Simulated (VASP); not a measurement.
# Au (Fd-3m) in VASP: single point with PBE

Aim: the single point of Au with PBE.

Everything below comes from runs of VASP 6.6.1. Logs are shortened: lines on timing, memory, paths and dates and some standing lists are left out, and cuts for length are marked.

## 1. The cell of the first run

Symmetry: Fd-3m, No. 227, cubic system. Conventional cell: a = 6.119 Å, b = 6.119 Å, c = 6.119 Å, α = 90.00°, β = 90.00°, γ = 90.00°. Within 3.5 Å of Au (site symmetry -43m) lie 4 Au at 2.65 Å.

This isn't the form of Au at room conditions, which is fcc.

## 2. Single point, PBE

The input, INCAR:

```
SYSTEM = Au
PREC = Accurate
ENCUT = 500
EDIFF = 1E-6
ISMEAR = 0
SIGMA = 0.1
LREAL = .False.
LASPH = .True.
NELM = 120
ALGO = Normal
ISIF = 2
LWAVE = .False.
LCHARG = .False.
GGA = PE
NBANDS = 18
GGA_COMPAT = .False.
```

The input, KPOINTS:

```
regular mesh
0
Gamma
  12 12 12
  0 0 0
```

The input, POSCAR:

```
Au
1.0
    0.0000000000      3.0593610667      3.0593610667
    3.0593610667      0.0000000000      3.0593610667
    3.0593610667      3.0593610667      0.0000000000
Au
2
Direct
    0.0000000000      0.0000000000      0.0000000000
    0.2500000000      0.2500000000      0.2500000000
```

Potentials or basis: VASP PAW PBE potentials, release 64 (Au).

Launch:

```sh
$ cat potpaw_PBE.64/Au/POTCAR > POTCAR
$ mpirun -np 1 vasp_std > vasp.out
```

OUTCAR:

```text
SYSTEM = Au
   PREC = Accurate
   ENCUT = 500
   EDIFF = 1E-6
   ISMEAR = 0
   LREAL = .False.
   LASPH = .True.
   NELM = 120
   ISIF = 2
   GGA = PE

 ion  position               nearest neighbor table
   1  0.000  0.000  0.000-   2 2.65   2 2.65   2 2.65   2 2.65
   2  0.250  0.250  0.250-   1 2.65   1 2.65   1 2.65   1 2.65

  LATTYP: Found a face centered cubic cell.
 ALAT       =     6.1187221334

  Lattice vectors:

 A1 = (   0.0000000000,   3.0593610667,   3.0593610667)
 A2 = (   3.0593610667,   0.0000000000,   3.0593610667)
 A3 = (   3.0593610667,   3.0593610667,   0.0000000000)

Analysis of symmetry for initial positions (statically):
=====================================================================
 Subroutine PRICEL returns:
 Original cell was already a primitive cell.

 Routine SETGRP: Setting up the symmetry group for a
 face centered cubic supercell.

 Subroutine GETGRP returns: Found 48 space group operations
 (whereof 24 operations were pure point group operations)
 out of a pool of 48 trial point group operations.

The static configuration has the point symmetry T_d .
 The point group associated with its full space group is O_h .

Analysis of symmetry for dynamics (positions and initial velocities):
=====================================================================
 Subroutine PRICEL returns:
 Original cell was already a primitive cell.

 Routine SETGRP: Setting up the symmetry group for a
 face centered cubic supercell.

 Subroutine GETGRP returns: Found 48 space group operations
 (whereof 24 operations were pure point group operations)
 out of a pool of 48 trial point group operations.

The dynamic configuration has the point symmetry T_d .
 The point group associated with its full space group is O_h .

 Subroutine INISYM returns: Found 48 space group operations
 (whereof 24 operations are pure point group operations),
 and found     1 'primitive' translations

----------------------------------------------------------------------------------------

                                     Primitive cell

  volume of cell :      57.2693

  direct lattice vectors                    reciprocal lattice vectors
     0.000000000  3.059361067  3.059361067    -0.163432818  0.163432818  0.163432818
     3.059361067  0.000000000  3.059361067     0.163432818 -0.163432818  0.163432818
     3.059361067  3.059361067  0.000000000     0.163432818  0.163432818 -0.163432818

  length of vectors
     4.326589913  4.326589913  4.326589913     0.283073944  0.283073944  0.283073944

  position of ions in fractional coordinates (direct lattice)
     0.000000000  0.000000000  0.000000000
     0.250000000  0.250000000  0.250000000

  ion indices of the primitive-cell ions
   primitive index   ion index
                 1           1
                 2           2

----------------------------------------------------------------------------------------

 KPOINTS: regular mesh

Automatic generation of k-mesh.
 Grid dimensions read from file:
 generate k-points for:   12   12   12

 Generating k-lattice:

  Cartesian coordinates                     Fractional coordinates (reciprocal lattice)
    -0.013619401  0.013619401  0.013619401     0.083333333  0.000000000  0.000000000
     0.013619401 -0.013619401  0.013619401     0.000000000  0.083333333  0.000000000
     0.013619401  0.013619401 -0.013619401     0.000000000  0.000000000  0.083333333

  Length of vectors
     0.023589495  0.023589495  0.023589495

  Shift w.r.t. Gamma in fractional coordinates (k-lattice)
     0.000000000  0.000000000  0.000000000

 Subroutine IBZKPT returns following result:
 ===========================================

 Found     72 irreducible k-points:

 Following reciprocal coordinates:
            Coordinates               Weight
  0.000000  0.000000  0.000000      1.000000
  0.083333  0.000000  0.000000      8.000000
  0.166667  0.000000  0.000000      8.000000
  0.250000  0.000000  0.000000      8.000000
  0.333333  0.000000  0.000000      8.000000
  0.416667  0.000000  0.000000      8.000000
[... 16 lines left out ...]
  0.500000  0.166667  0.000000     24.000000
 -0.416667  0.166667  0.000000     24.000000
 [... further k-points ...]
   k-points           NKPTS =     72   k-points in BZ     NKDIM =     72   number of bands    NBANDS=     18
   number of dos      NEDOS =    301   number of ions     NIONS =      2
   total plane-waves  NPLWV =  32768
   dimension x,y,z NGX =    32 NGY =   32 NGZ =   32
   dimension x,y,z NGXF=    64 NGYF=   64 NGZF=   64
   ions per type =               2
   NGX,Y,Z   is equivalent  to a cutoff of  12.30, 12.30, 12.30 a.u.
   NGXF,Y,Z  is equivalent  to a cutoff of  24.59, 24.59, 24.59 a.u.
 SYSTEM =  Au
   PREC   = accura    normal or accurate (medium, high low for compatibility)
   ISTART =      0    job   : 0-new  1-cont  2-samecut
   ICHARG =      2    charge: 1-file 2-atom 10-const
   ISPIN  =      1    spin polarized calculation?
   LNONCOLLINEAR =      F non collinear calculations
   LSORBIT =      F    spin-orbit coupling
   LASPH  =      T    aspherical Exc in radial PAW
   ENCUT  =  500.0 eV  36.75 Ry    6.06 a.u.   7.89  7.89  7.89*2*pi/ulx,y,z
   NELM   =    120;   NELMIN=  2; NELMDL= -5     # of ELM steps
   EDIFF  = 0.1E-05   stopping-criterion for ELM
   LREAL  =      F    real-space projection
   EDIFFG = 0.1E-04   stopping-criterion for IOM
   NSW    =      0    number of steps for IOM
   IBRION =     -1    ionic relax: 0-MD 1-quasi-New 2-CG
   NFREE  =      0    steps in history (QN), initial steepest desc. (CG)
   ISIF   =      2    stress and relaxation
   ISYM   =      2    0-nonsym 1-usesym 2-fastsym
   POTIM  = 0.5000    time-step for ionic-motion
   TEBEG  =    0.0;   TEEND  =   0.0 temperature during run
   PSTRESS=    0.0 pullay stress
   NELECT =      22.0000    total number of electrons
   NUPDOWN=      -1.0000    fix difference up-down
   EMIN   =  10.00;   EMAX   =-10.00  energy-range for DOS
   EFERMI =   0.00;   METHOD = LEGACY
   ISMEAR =     0;   SIGMA  =   0.10  broadening in eV -4-tet -1-fermi 0-gaus
   EFERMI_NEDOS =   21; number of points for ismear=-14 and -15
   IALGO  =     38    algorithm
   IMIX   =      4    mixing-type and parameters
     AMIX     =   0.40;   BMIX     =  1.00
     AMIX_MAG =   1.60;   BMIX_MAG =  1.00
  volume/ion in A,a.u.               =      28.63       193.24
  Fermi-wavevector in a.u.,A,eV,Ry     =   1.190077  2.248919 19.269697  1.416283
  Thomas-Fermi vector in A             =   2.326170
   LORBIT       =      0    0 simple, 1 ext, 2 COOP (PROOUT), +10 PAW based schemes
   GGA     = PE    functional components
   LHFCALC =     F    Hartree Fock is set to
   AEXX    =    0.0000 exact exchange contribution
   IVDW    =     0    specifies the selected vdW correction
   LEPSILON=     F    determine dielectric tensor
   LRPA    =     F    only Hartree local field effects (RPA)
 non-spin polarized calculation
 Gauss-broadening in eV      SIGMA  =   0.10
  energy-cutoff  :      500.00
  volume of cell :       57.27
 maximum number of plane-waves:      1475
   NGX = 15   NGY = 15   NGZ = 15

 number of electron      21.9999999 magnetization

 Free energy of the ion-electron system (eV)
  ---------------------------------------------------
  ext. energy  EPLUGINS =         0.00000000
  ---------------------------------------------------
  free energy    TOTEN  =        -5.01534581 eV

  energy without entropy =       -5.01260072  energy(sigma->0) =       -5.01397327

 E-fermi :   2.9821     XC(G=0):  -9.4044

 val. band max:        2.8813969607   @ k =  -0.3333   0.4167   0.1667
 cond. band min:       2.9831983945   @ k =  -0.3333   0.4167   0.0833
 fundamental gap:      0.1018014338
 Fermi energy:         2.9821318579

 k-point     1 :       0.0000    0.0000    0.0000
  band No.  band energies     occupation
      1      -3.0362      2.00000
      2      -1.1301      2.00000
      3      -1.1301      2.00000
      4      -1.1279      2.00000
      5      -1.1279      2.00000
      6      -1.1279      2.00000
[... 10 lines left out ...]
     17      13.6142      0.00000
     18      13.6142      0.00000

 k-point     2 :       0.0833    0.0000    0.0000
  band No.  band energies     occupation
      1      -2.9546      2.00000
      2      -1.2411      2.00000
      3      -1.2411      2.00000
      4      -1.1343      2.00000
      5      -0.9934      2.00000
      6      -0.9934      2.00000
[... 10 lines left out ...]
     17      14.0687      0.00000
     18      14.0687      0.00000

 k-point     3 :       0.1667    0.0000    0.0000
  band No.  band energies     occupation
      1      -2.7226      2.00000
      2      -1.3115      2.00000
      3      -1.3115      2.00000
      4      -1.1513      2.00000
      5      -0.8665      2.00000
      6      -0.8665      2.00000
[... 10 lines left out ...]
     17      14.5603      0.00000
     18      14.6178      0.00000

 k-point     4 :       0.2500    0.0000    0.0000
  band No.  band energies     occupation
      1      -2.3860      2.00000
      2      -1.3335      2.00000
      3      -1.3335      2.00000
      4      -1.1735      2.00000
      5      -0.7901      2.00000
      6      -0.7901      2.00000
[... 375 lines left out ...]
      4      -1.2160      2.00000
      5      -0.7127      2.00000
      6      -0.5417      2.00000
[... 10 lines left out ...]
     17      14.5820      0.00000
     18      16.1504      0.00000

 k-point    23 :       0.5000    0.1667    0.0000
  band No.  band energies     occupation
      1      -1.5504      2.00000
      2      -1.4823      2.00000
      3      -1.2647      2.00000
      4      -1.2199      2.00000
      5      -0.6454      2.00000
      6      -0.6415      2.00000
[... 10 lines left out ...]
     17      15.8309      0.00000
     18      15.9105      0.00000

 k-point    24 :      -0.4167    0.1667    0.0000
  band No.  band energies     occupation
      1      -1.5466      2.00000
      2      -1.4394      2.00000
      3      -1.3370      2.00000
      4      -1.1536      2.00000
      5      -0.7643      2.00000
      6      -0.5575      2.00000
[... 10 lines left out ...]
     17      15.5295      0.00000
     18      16.7064      0.00000

 [... further k-points ...]

------------------------ aborting loop because EDIFF is reached ----------------------------------------

  FORCE on cell =-STRESS in cart. coord.  units (eV):
  Direction    XX          YY          ZZ          XY          YZ          ZX
  --------------------------------------------------------------------------------------
  -------------------------------------------------------------------------------------
  Total        0.4182750      0.4182750      0.4182750      0.0000000     -0.0000000      0.0000000
  in kB       11.7017355     11.7017355     11.7017355      0.0000000     -0.0000000      0.0000000
  external PRESSURE =      11.7017355 kB  Pullay stress =       0.0000000 kB

 VOLUME and BASIS-vectors are now :
 -----------------------------------------------------------------------------
  energy-cutoff  :      500.00
  volume of cell :       57.27
      direct lattice vectors                 reciprocal lattice vectors
     0.000000000  3.059361067  3.059361067    -0.163432818  0.163432818  0.163432818
     3.059361067  0.000000000  3.059361067     0.163432818 -0.163432818  0.163432818
     3.059361067  3.059361067  0.000000000     0.163432818  0.163432818 -0.163432818

 POSITION                                       TOTAL-FORCE (eV/Angst)
 -----------------------------------------------------------------------------------
      0.00000      0.00000      0.00000         0.000000     -0.000000      0.000000
      1.52968      1.52968      1.52968        -0.000000      0.000000     -0.000000
 -----------------------------------------------------------------------------------
    total drift:                               -0.000000      0.000000      0.000000

  FREE ENERGIE OF THE ION-ELECTRON SYSTEM (eV)
  ---------------------------------------------------
  free  energy   TOTEN  =        -5.0153458125 eV

  energy  without entropy=       -5.0126007192  energy(sigma->0) =       -5.01397327
```

Run time: 38 s. Hardware: 1 thread of Intel Xeon 8481C, shared host; peak memory 0.21 GiB.

Results:

```yaml
Free_energy: -5.0153 eV
Pressure: 1.2 GPa
Band_gap_on_the_k_mesh: zero (bands 11 and 12 overlap by 0.65 eV)
```

Caveat: spin-orbit coupling is left out, which moves the levels of the heavy elements.

The gap in the log of VASP goes by the Fermi energy; the results here count the filled bands.